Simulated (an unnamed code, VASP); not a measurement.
**Al2Cu in VASP and in the unnamed code**

The input INCAR:

```
  ALGO = Fast
  EDIFF = 1E-6
  ENCUT = 520
  GGA = PE
  ISIF = 2
  ISMEAR = 0
  LASPH = True
  LCHARG = False
  LREAL = False
  LWAVE = False
  NBANDS = 16
  NELM = 100
  PREC = Accurate
  SIGMA = 0.1
```

File KPOINTS:

```
k-points
0
Gamma
  14 14 18
```

The input POSCAR:

```
Al2Cu
1.0
    4.1051820000      0.0000000000      0.0000000000
    0.0000000000      4.1051820000      0.0000000000
    0.0000000000      0.0000000000      2.8913130000
Al Cu
2 1
Direct
    0.5000000000      0.0000000000      0.5000000000
    0.0000000000      0.5000000000      0.5000000000
    0.0000000000      0.0000000000      0.0000000000
```

Input for the unnamed code:

```yaml
crystal:
  lattice:
    - [4.105182, 0.0, 0.0]
    - [0.0, 4.105182, 0.0]
    - [0.0, 0.0, 2.891313]
  atoms:
    - { symbol: Al, position: [0.5, 0.0, 0.5] }
    - { symbol: Al, position: [0.0, 0.5, 0.5] }
    - { symbol: Cu, position: [0.0, 0.0, 0.0] }
basis:
  ecutwfc: 420
kpoints:
  mp_grid: { grid: [14, 14, 18] }
hamiltonian:
  xc: pbe
scf:
  occupations: { method: gaussian, width: 0.1 }
output:
  forces: true
  stress: true
  eigenvalues: true
```

Alike in both runs: task single point; functional PBE; k mesh 14 × 14 × 18; occupations gaussian, width 0.1 eV; no spin polarisation.

|  | VASP | unnamed code |
| --- | --- | --- |
| version | VASP 6.6.1 | unnamed code |
| potentials or method | VASP PAW PBE potentials, release 64 (Al, Cu) | scalar-relativistic, plane waves, PAW |
| plane-wave cutoff (eV) | 520 | 420 |
| valence electrons in the cell | 17 | 25 |

The unnamed code gave:

```
gap on the k mesh at the Fermi level (eV)                     : none
pressure (GPa)                                                : 0.5
traceless stress, the component that is largest in VASP (GPa) : -0.45
```

Task: Estimate VASP's values.

Result: gap on the k mesh at the Fermi level (eV): none; pressure (GPa): 0.5; traceless stress, the component that is largest in VASP (GPa): -0.46.

A gap of «none» marks a metal or a gap that the smearing closes. VASP's potentials hold 17 valence electrons a cell and the unnamed code's 25, so a difference there can come from the potentials and not from the codes.

Time and hardware:

- unnamed code: 32 s of wall time on 1 thread of an AMD EPYC (Zen 3), started by `dft run input.yaml --threads 1 --pin off --max-ram 2560MiB --backend cpu --events-out ev --progress --plain --runs-dir out`.

Each time is that of a single run on a host shared with other jobs, which can slow it. A run may also have computed things that aren't shown. The unnamed code was a development build.
